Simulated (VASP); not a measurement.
HgTe: single point with PBE

Crystal: HgTe.

```
Hg Te
1.0
     0.00000    2.91186    2.91186
     2.91186    0.00000    2.91186
     2.91186    2.91186    0.00000
Hg Te
1 1
Direct
  0.00000 0.00000 0.00000
  0.50000 0.50000 0.50000
```

This cell differs from its parent crystal: Mg replaced by Hg, lengths x 0.981, strained.

- Program: VASP 6.6.1
- Task: single point
- Functional: PBE
- Potentials or basis: VASP PAW PBE potentials, release 64 (Hg, Te)
- Cutoff: 500 eV
- k mesh: 6 × 6 × 6
- Occupations: gaussian, width 0.1 eV
- Spin: no spin polarisation

The pressure is 11.7 GPa and the band gap on the k mesh is zero (bands 9 and 10 overlap by 3.30 eV).

Levels at points of the mesh, in eV from the Fermi level:
```csv
k point,band 5,band 6,band 7,band 8,band 9,band 10,band 11,band 12,band 13,band 14
"(0.00, 0.00, 0.00)",-7.39,-7.39,-1.09,-1.09,-1.09,-0.46,7.56,7.56,7.56,7.70
"(0.50, 0.00, 0.00)",-7.15,-7.15,-6.27,0.28,0.28,2.30,3.58,3.58,4.25,10.74
"(0.50, 0.50, 0.00)",-7.04,-6.17,-5.42,-3.10,-3.02,-3.02,4.48,9.79,9.79,10.46
```

It took 9 s on 1 thread of Intel Xeon 8259CL, with other jobs on the host, peak memory 0.17 GiB.

Caveat: the cell differs from its parent crystal (Mg replaced by Hg, lengths x 0.981, strained); the cell stands under pressure; spin-orbit coupling is left out, which moves the levels of the heavy elements.
